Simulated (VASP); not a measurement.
# KTaO3 (R-3m) in VASP: further runs

Runs on KTaO3. Level: r2SCAN. Tasks: single point.

Program: VASP 6.6.1. These are calculated values, not measurements. Logs are shortened: lines on timing, memory, paths and dates and some standing lists are left out, and cuts for length are marked.

### Step 1. The cell of the first run

Symmetry: R-3m, No. 166, trigonal system. The conventional cell has a = 7.106 Å, b = 7.106 Å, c = 4.352 Å, α = 90.00°, β = 90.00°, γ = 120.00°. Within 2.9 Å of K (site symmetry -3m) lie 2 Ta at 2.18 Å and 6 O at 2.51 Å. Ta (site symmetry -3m) has 6 O at 2.18 Å and 2 K at 2.18 Å within 2.9 Å. Within 2.9 Å of O (site symmetry 2/m) lie 2 Ta at 2.18 Å and 4 O at 2.51 Å and 2 K at 2.51 Å.

### Step 2. Single point, r2SCAN

POSCAR reads:

```
KTaO3
1.0
    4.1874526027     -0.8374905205     -0.8374905205
   -0.8374905205      4.1874526027     -0.8374905205
   -0.8374905205     -0.8374905205      4.1874526027
K Ta O
1 1 3
Direct
    0.5000000000      0.5000000000      0.5000000000
    0.0000000000      0.0000000000      0.0000000000
    0.5000000000      0.0000000000      0.0000000000
    0.0000000000      0.5000000000      0.0000000000
    0.0000000000      0.0000000000      0.5000000000
```

INCAR.step1 reads:

```
SYSTEM = KTaO3
PREC     = Accurate       ! precision mode
ENCUT    = 520            ! plane-wave cutoff, eV
ISMEAR   = 0              ! smearing method
SIGMA    = 0.05           ! smearing width, eV
LREAL    = .FALSE.        ! projectors in reciprocal space
LASPH    = .TRUE.         ! aspherical terms in the spheres
NELM     = 60             ! most SCF steps
NBANDS   = 27             ! bands
GGA      = PE             ! functional
ALGO     = Normal         ! electronic algorithm
EDIFF    = 1E-4           ! SCF threshold, eV
LWAVE    = .TRUE.         ! write WAVECAR
LCHARG   = .FALSE.        ! write CHGCAR
```

INCAR.step2 reads:

```
SYSTEM = KTaO3
PREC     = Accurate       ! precision mode
ENCUT    = 520            ! plane-wave cutoff, eV
EDIFF    = 1E-7           ! SCF threshold, eV
ISMEAR   = 0              ! smearing method
SIGMA    = 0.05           ! smearing width, eV
LREAL    = .FALSE.        ! projectors in reciprocal space
LASPH    = .TRUE.         ! aspherical terms in the spheres
NELM     = 60             ! most SCF steps
ALGO     = Normal         ! electronic algorithm
ISIF     = 2              ! what is computed and relaxed
LWAVE    = .FALSE.        ! write WAVECAR
LCHARG   = .FALSE.        ! write CHGCAR
METAGGA  = R2SCAN         ! meta-GGA
LMIXTAU  = .TRUE.       
NBANDS   = 27             ! bands
ISTART   = 1
```

KPOINTS reads:

```
Automatic mesh
0
G
  6 6 6
  0 0 0
```

Potentials or basis: VASP PAW PBE potentials, release 64 (K_sv, Ta_pv, O).

Run with:

```sh
> cat potpaw_PBE.64/K_sv/POTCAR potpaw_PBE.64/Ta_pv/POTCAR potpaw_PBE.64/O/POTCAR > POTCAR
> cp INCAR.step1 INCAR
> mpirun -np 1 vasp_std > vasp.out
> cp INCAR.step2 INCAR
> mpirun -np 1 vasp_std > vasp.out
```

OUTCAR:

```text
SYSTEM = KTaO3
   PREC = Accurate
   ENCUT = 520
   EDIFF = 1E-7
   ISMEAR = 0
   LREAL = .FALSE.
   LASPH = .TRUE.
   NELM = 60
   ISIF = 2
   METAGGA = R2SCAN
   ISTART = 1

 ion  position               nearest neighbor table
   1  0.500  0.500  0.500-   2 2.18   2 2.18   4 2.51   5 2.51   3 2.51   4 2.51   5 2.51   3 2.51

   2  0.000  0.000  0.000-   3 2.18   4 2.18   5 2.18   5 2.18   4 2.18   3 2.18   1 2.18   1 2.18

   3  0.500  0.000  0.000-   2 2.18   2 2.18   1 2.51   1 2.51
   4  0.000  0.500  0.000-   2 2.18   2 2.18   1 2.51   1 2.51
   5  0.000  0.000  0.500-   2 2.18   2 2.18   1 2.51   1 2.51

  LATTYP: Found a body centered cubic cell.
 ALAT       =     5.0249431232

  Lattice vectors:

 A1 = (   4.1874526027,  -0.8374905205,  -0.8374905205)
 A2 = (  -0.8374905205,   4.1874526027,  -0.8374905205)
 A3 = (  -0.8374905205,  -0.8374905205,   4.1874526027)

Analysis of symmetry for initial positions (statically):
=====================================================================
 Subroutine PRICEL returns:
 Original cell was already a primitive cell.

 Routine SETGRP: Setting up the symmetry group for a
 body centered cubic supercell.

 Subroutine GETGRP returns: Found 12 space group operations
 (whereof 12 operations were pure point group operations)
 out of a pool of 48 trial point group operations.

The static configuration has the point symmetry D_3d.

Analysis of symmetry for dynamics (positions and initial velocities):
=====================================================================
 Subroutine PRICEL returns:
 Original cell was already a primitive cell.

 Routine SETGRP: Setting up the symmetry group for a
 body centered cubic supercell.

 Subroutine GETGRP returns: Found 12 space group operations
 (whereof 12 operations were pure point group operations)
 out of a pool of 48 trial point group operations.

The dynamic configuration has the point symmetry D_3d.

 Subroutine INISYM returns: Found 12 space group operations
 (whereof 12 operations are pure point group operations),
 and found     1 'primitive' translations

----------------------------------------------------------------------------------------

                                     Primitive cell

  volume of cell :      63.4400

  direct lattice vectors                    reciprocal lattice vectors
     4.187452603 -0.837490520 -0.837490520     0.265342970  0.066335743  0.066335743
    -0.837490520  4.187452603 -0.837490520     0.066335743  0.265342970  0.066335743
    -0.837490520 -0.837490520  4.187452603     0.066335743  0.066335743  0.265342970

  length of vectors
     4.351728397  4.351728397  4.351728397     0.281438720  0.281438720  0.281438720

  position of ions in fractional coordinates (direct lattice)
     0.500000000  0.500000000  0.500000000
     0.000000000  0.000000000  0.000000000
     0.500000000  1.000000000  1.000000000
     1.000000000  0.500000000  1.000000000
     0.000000000  0.000000000  0.500000000

  ion indices of the primitive-cell ions
   primitive index   ion index
                 1           1
                 2           2
                 3           3
                 4           4
                 5           5

----------------------------------------------------------------------------------------

 KPOINTS: Automatic mesh

Automatic generation of k-mesh.
 Grid dimensions read from file:
 generate k-points for:    6    6    6

 Generating k-lattice:

  Cartesian coordinates                     Fractional coordinates (reciprocal lattice)
     0.044223828  0.011055957  0.011055957     0.166666667 -0.000000000 -0.000000000
     0.011055957  0.044223828  0.011055957    -0.000000000  0.166666667 -0.000000000
     0.011055957  0.011055957  0.044223828    -0.000000000 -0.000000000  0.166666667

  Length of vectors
     0.046906453  0.046906453  0.046906453

  Shift w.r.t. Gamma in fractional coordinates (k-lattice)
     0.000000000  0.000000000  0.000000000

 Subroutine IBZKPT returns following result:
 ===========================================

 Found     32 irreducible k-points:

 Following reciprocal coordinates:
            Coordinates               Weight
  0.000000  0.000000  0.000000      1.000000
  0.166667 -0.000000  0.000000      6.000000
  0.166667  0.000000 -0.166667      6.000000
  0.333333 -0.000000  0.000000      6.000000
  0.333333  0.000000 -0.333333      6.000000
  0.500000  0.000000  0.000000      3.000000
[... 16 lines left out ...]
  0.166667 -0.166667  0.333333     12.000000
  0.500000  0.500000  0.166667      6.000000
 [... further k-points ...]
   k-points           NKPTS =     32   k-points in BZ     NKDIM =     32   number of bands    NBANDS=     27
   number of dos      NEDOS =    301   number of ions     NIONS =      5
   total plane-waves  NPLWV =  32768
   dimension x,y,z NGX =    32 NGY =   32 NGZ =   32
   dimension x,y,z NGXF=    64 NGYF=   64 NGZF=   64
   ions per type =               1   1   3
   NGX,Y,Z   is equivalent  to a cutoff of  12.22, 12.22, 12.22 a.u.
   NGXF,Y,Z  is equivalent  to a cutoff of  24.45, 24.45, 24.45 a.u.
 SYSTEM =  KTaO3
   PREC   = accura    normal or accurate (medium, high low for compatibility)
   ISTART =      1    job   : 0-new  1-cont  2-samecut
   ICHARG =      0    charge: 1-file 2-atom 10-const
   ISPIN  =      1    spin polarized calculation?
   LNONCOLLINEAR =      F non collinear calculations
   LSORBIT =      F    spin-orbit coupling
   LASPH  =      T    aspherical Exc in radial PAW
   ENCUT  =  520.0 eV  38.22 Ry    6.18 a.u.   8.09  8.09  8.09*2*pi/ulx,y,z
   NELM   =     60;   NELMIN=  2; NELMDL=  0     # of ELM steps
   EDIFF  = 0.1E-06   stopping-criterion for ELM
   LREAL  =      F    real-space projection
   EDIFFG = 0.1E-05   stopping-criterion for IOM
   NSW    =      0    number of steps for IOM
   IBRION =     -1    ionic relax: 0-MD 1-quasi-New 2-CG
   NFREE  =      0    steps in history (QN), initial steepest desc. (CG)
   ISIF   =      2    stress and relaxation
   ISYM   =      2    0-nonsym 1-usesym 2-fastsym
   POTIM  = 0.5000    time-step for ionic-motion
   TEBEG  =    0.0;   TEEND  =   0.0 temperature during run
   PSTRESS=    0.0 pullay stress
   NELECT =      38.0000    total number of electrons
   NUPDOWN=      -1.0000    fix difference up-down
   EMIN   =  10.00;   EMAX   =-10.00  energy-range for DOS
   EFERMI =   0.00;   METHOD = LEGACY
   ISMEAR =     0;   SIGMA  =   0.05  broadening in eV -4-tet -1-fermi 0-gaus
   EFERMI_NEDOS =   21; number of points for ismear=-14 and -15
   IALGO  =     38    algorithm
   IMIX   =      4    mixing-type and parameters
     AMIX     =   0.40;   BMIX     =  1.00
     AMIX_MAG =   1.60;   BMIX_MAG =  1.00
  volume/ion in A,a.u.               =      12.69        85.62
  Fermi-wavevector in a.u.,A,eV,Ry     =   1.380008  2.607837 25.911228  1.904422
  Thomas-Fermi vector in A             =   2.504925
   LORBIT       =      0    0 simple, 1 ext, 2 COOP (PROOUT), +10 PAW based schemes
   METAGGA = R2SCAN    functional components
   LHFCALC =     F    Hartree Fock is set to
   AEXX    =    0.0000 exact exchange contribution
   IVDW    =     0    specifies the selected vdW correction
   LEPSILON=     F    determine dielectric tensor
   LRPA    =     F    only Hartree local field effects (RPA)
 non-spin polarized calculation
 Gauss-broadening in eV      SIGMA  =   0.05
  energy-cutoff  :      520.00
  volume of cell :       63.44
 maximum number of plane-waves:      1724
   NGX = 17   NGY = 17   NGZ = 17

 number of electron      38.0000003 magnetization

 Free energy of the ion-electron system (eV)
  ---------------------------------------------------
  ext. energy  EPLUGINS =         0.00000000
  ---------------------------------------------------
  free energy    TOTEN  =       -74.25234306 eV

  energy without entropy =      -74.24931915  energy(sigma->0) =      -74.25083111

 E-fermi :   2.6855     XC(G=0): -11.5664

 val. band max:        2.6433830722   @ k =   0.3333   0.0000  -0.3333
 cond. band min:       2.7088183037   @ k =  -0.3333   0.3333   0.1667
 fundamental gap:      0.0654352315
 Fermi energy:         2.6855378540

 k-point     1 :       0.0000    0.0000    0.0000
  band No.  band energies     occupation
      1     -35.6820      2.00000
      2     -34.4618      2.00000
      3     -34.4618      2.00000
      4     -29.9561      2.00000
      5     -16.6077      2.00000
      6     -15.2783      2.00000
[... 19 lines left out ...]
     26      10.5665      0.00000
     27      10.5667      0.00000

 k-point     2 :       0.1667   -0.0000    0.0000
  band No.  band energies     occupation
      1     -35.7748      2.00000
      2     -34.4672      2.00000
      3     -34.4608      2.00000
      4     -29.7142      2.00000
      5     -16.5494      2.00000
      6     -15.3603      2.00000
[... 19 lines left out ...]
     26      10.6188      0.00000
     27      10.8273      0.00000

 k-point     3 :       0.1667    0.0000   -0.1667
  band No.  band energies     occupation
      1     -35.6832      2.00000
      2     -34.4715      2.00000
      3     -34.4647      2.00000
      4     -29.9527      2.00000
      5     -16.4866      2.00000
      6     -15.3315      2.00000
[... 19 lines left out ...]
     26      10.7523      0.00000
     27      10.9498      0.00000

 k-point     4 :       0.3333   -0.0000    0.0000
  band No.  band energies     occupation
      1     -35.9455      2.00000
      2     -34.4777      2.00000
      3     -34.4587      2.00000
      4     -29.2258      2.00000
      5     -16.5111      2.00000
      6     -15.5112      2.00000
[... 19 lines left out ...]
     26      10.1671      0.00000
     27      11.2527      0.00000
[... 516 lines left out ...]
      4     -29.7059      2.00000
      5     -16.1132      2.00000
      6     -15.4840      2.00000
[... 19 lines left out ...]
     26      11.3507      0.00000
     27      11.7126      0.00000

 k-point    23 :       0.1667   -0.1667    0.3333
  band No.  band energies     occupation
      1     -35.9464      2.00000
      2     -34.4805      2.00000
      3     -34.4680      2.00000
      4     -29.2242      2.00000
      5     -16.3549      2.00000
      6     -15.4969      2.00000
[... 19 lines left out ...]
     26      10.4552      0.00000
     27      11.3095      0.00000

 k-point    24 :       0.5000    0.5000    0.1667
  band No.  band energies     occupation
      1     -35.7791      2.00000
      2     -34.4988      2.00000
      3     -34.4783      2.00000
      4     -29.7032      2.00000
      5     -15.7801      2.00000
      6     -15.7249      2.00000
[... 19 lines left out ...]
     26      12.1528      0.00000
     27      12.5047      0.00000

 [... further k-points ...]

------------------------ aborting loop because EDIFF is reached ----------------------------------------

  FORCE on cell =-STRESS in cart. coord.  units (eV):
  Direction    XX          YY          ZZ          XY          YZ          ZX
  --------------------------------------------------------------------------------------
  -------------------------------------------------------------------------------------
  Total        2.7818703      2.7818703      2.7818703     17.9793405     17.9793405     17.9793405
  in kB       70.2560956     70.2560956     70.2560956    454.0679870    454.0679870    454.0679870
  external PRESSURE =      70.2560956 kB  Pullay stress =       0.0000000 kB

 VOLUME and BASIS-vectors are now :
 -----------------------------------------------------------------------------
  energy-cutoff  :      520.00
  volume of cell :       63.44
      direct lattice vectors                 reciprocal lattice vectors
     4.187452603 -0.837490520 -0.837490520     0.265342970  0.066335743  0.066335743
    -0.837490520  4.187452603 -0.837490520     0.066335743  0.265342970  0.066335743
    -0.837490520 -0.837490520  4.187452603     0.066335743  0.066335743  0.265342970

 POSITION                                       TOTAL-FORCE (eV/Angst)
 -----------------------------------------------------------------------------------
      1.25624      1.25624      1.25624        -0.000000     -0.000000      0.000000
      0.00000      0.00000      0.00000         0.000000      0.000000     -0.000000
      2.09373     -0.41875     -0.41875         0.000000      0.000000     -0.000000
     -0.41875      2.09373     -0.41875        -0.000000     -0.000000     -0.000000
     -0.41875     -0.41875      2.09373         0.000000      0.000000     -0.000000
 -----------------------------------------------------------------------------------
    total drift:                                0.000000      0.000000     -0.000000

  FREE ENERGIE OF THE ION-ELECTRON SYSTEM (eV)
  ---------------------------------------------------
  free  energy   TOTEN  =       -74.2523430616 eV

  energy  without entropy=      -74.2493191504  energy(sigma->0) =      -74.25083111
```

It took 72 s on 1 thread of Intel Xeon 6975P-C (Granite Rapids), shared host; peak memory 0.22 GiB.

What came out:

| Quantity | Value |
| --- | --- |
| Free energy | -74.2523 eV |
| Pressure | 7.0 GPa |
| Band gap on the k mesh | zero (bands 19 and 20 overlap by 0.89 eV) |

Caveat: the cell stands under pressure; the PAW data sets were made with another functional, which shifts forces and pressure a little; spin-orbit coupling is left out, which moves the levels of the heavy elements.

(Part 1 of 2 ends here.)

The gap in the log of VASP goes by the Fermi energy; the results here count the filled bands.